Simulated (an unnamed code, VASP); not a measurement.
## NaLu in VASP and in the unnamed code

```xyz
4
Lattice="3.1748 0.0000 0.0000 0.0000 3.1748 0.0000 0.0000 0.0000 12.9080" Properties=species:S:1:pos:R:3 pbc="T T T"
Na    1.5874    1.5874    6.4540
Na    0.0000    0.0000    0.0000
Lu    1.5874    1.5874    3.0136
Lu    1.5874    1.5874    9.8944
```

Alike in both runs: task single point; functional PBE; k mesh 14 × 14 × 4; occupations gaussian, width 0.1 eV; no spin polarisation.

|  | VASP | unnamed code |
| --- | --- | --- |
| version | VASP 6.6.1 | unnamed code |
| potentials or method | VASP PAW PBE potentials, release 64 (Na_pv, Lu) | scalar-relativistic, plane waves, PAW |
| plane-wave cutoff (eV) | 520 | 420 |
| valence electrons in the cell | 64 | 68 |

VASP gave:

- gap on the k mesh at the Fermi level (eV): none
- pressure (GPa): -0.1

What did the unnamed code give for the same quantities?

gap on the k mesh at the Fermi level (eV): none; pressure (GPa): 0.0.

A gap of «none» marks a metal or a gap that the smearing closes. VASP's potentials hold 64 valence electrons a cell and the unnamed code's 68, so a difference there can come from the potentials and not from the codes.

Neither program's run includes spin-orbit coupling.

How long it took:

- unnamed code: 100 s of wall time on 1 thread of an Arm Neoverse V2, started by `dft run input.yaml --threads 1 --pin off --max-ram 2560MiB --backend cpu --events-out ev --progress --plain --runs-dir out`.

Each time is that of a single run on a shared host, so it is rough. A time includes anything else that the run computed. The unnamed code was a development build.
